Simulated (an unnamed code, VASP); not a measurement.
# Two plane-wave programs on CsOs

```
Cs Os
1.0
     1.53882    0.88844    6.15091
    -1.53882    0.88844    6.15091
     0.00000   -1.77688    6.15091
Cs Os
1 1
Direct
  0.50000 0.50000 0.50000
  0.00000 0.00000 0.00000
```

Alike in both runs: functional PBE; k mesh 21 × 21 × 21; occupations gaussian, width 0.1 eV; no spin polarisation.

The unnamed code relaxed the structure, and its values are those at the end. VASP's run is a single point on that final structure, the one shown.

|  | VASP | unnamed code |
| --- | --- | --- |
| version | VASP 6.6.1 | unnamed code |
| potentials or method | VASP PAW PBE potentials, release 64 (Cs_sv, Os_sv_GW) | scalar-relativistic, plane waves, PAW |
| plane-wave cutoff (eV) | 560 | 420 |
| valence electrons in the cell | 25 | 25 |

VASP gave:

| Property | Result |
| --- | --- |
| gap on the k mesh at the Fermi level (eV) | none |
| pressure (GPa) | 0.3 |

What did the unnamed code give for the same quantities?

gap on the k mesh at the Fermi level (eV): none; pressure (GPa): 0.0.

A gap of «none» marks a metal or a gap that the smearing closes.

Spin-orbit coupling is off throughout.

Cost of the runs:

|  | unnamed code | VASP |
| --- | --- | --- |
| wall time | 140 s | not given |
| run on | 1 thread | 1 core |
| processor | Intel Xeon Platinum 8175M (Skylake/Cascade Lake) | Intel Xeon Platinum 8259CL (Skylake/Cascade Lake) |
| launch command | `dft run input.yaml --threads 1 --pin off --max-ram 2048MiB --backend cpu --events-out ev --progress --plain --runs-dir out` | `mpirun -np 1 vasp_std > vasp.out` |

Each run was timed once on a host shared with other jobs, which can slow it. The unnamed code's time covers its whole relaxation, of 2 steps. The unnamed code was a development build. These times show the scale of the cost.
